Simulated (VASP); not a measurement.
Input of a VASP 6.6.1 run:

The input INCAR:

```
ALGO = Normal
EDIFF = 1E-7
ENCUT = 520
GGA = CA
ISIF = 2
ISMEAR = 0
LASPH = T
LCHARG = F
LREAL = F
LWAVE = F
NBANDS = 42
NELM = 60
PREC = Accurate
SIGMA = 0.0536
```

Contents of KPOINTS:

```
k-points
0
Gamma
  6 6 6
```

POSCAR

```
InCoB3
1.0
    3.3244960000      0.0000000000      0.0000000000
    1.6622480000     -9.5962020000      0.0000000000
    0.0000000000      0.0000000000     -3.2588810000
Co B In
2 6 2
Direct
    0.2050000000      0.5900000000      0.7500000000
    0.7950000000      0.4100000000      0.2500000000
    0.6530000000      0.6940000000      0.7500000000
    0.3470000000      0.3060000000      0.2500000000
    0.3260000000      0.3480000000      0.7500000000
    0.6740000000      0.6520000000      0.2500000000
    0.5250000000      0.9500000000      0.7500000000
    0.4750000000      0.0500000000      0.2500000000
    0.9280000000      0.1440000000      0.7500000000
    0.0720000000      0.8560000000      0.2500000000
```

Potentials or basis: VASP PAW LDA potentials, release 64 (Co, B, In_d).

The run is started by

```sh
$ cat potpaw_LDA.64/Co/POTCAR potpaw_LDA.64/B/POTCAR potpaw_LDA.64/In_d/POTCAR > POTCAR
$ mpirun -np 1 vasp_std > vasp.out
```

Task: Predict the largest force.

Result: 1.916 eV/Å.

Task: What does it give for the band gap on the k mesh?

Result: Zero (bands 31 and 32 overlap by 1.38 eV).

Stress tensor (GPa, compression positive):
```
  4.91   0.00   0.00
  0.00  -4.26   0.00
  0.00   0.00 -22.03
```

Caveat: the stress differs along the axes, from -22 to 5 GPa; spin-orbit coupling is left out, which moves the levels of the heavy elements; the run has no spin polarisation; forces of over 1 eV/Å act on the atoms, so gaps and moduli don't describe the material at rest. Spin polarisation is off, so any magnetic state and its effect on volume and gap are missing.

Run time: the LDA single point behind this (10 atoms in its input) took 3.9 min on one MPI rank of AMD EPYC 9R45 (Zen 5). The host was shared with other jobs.
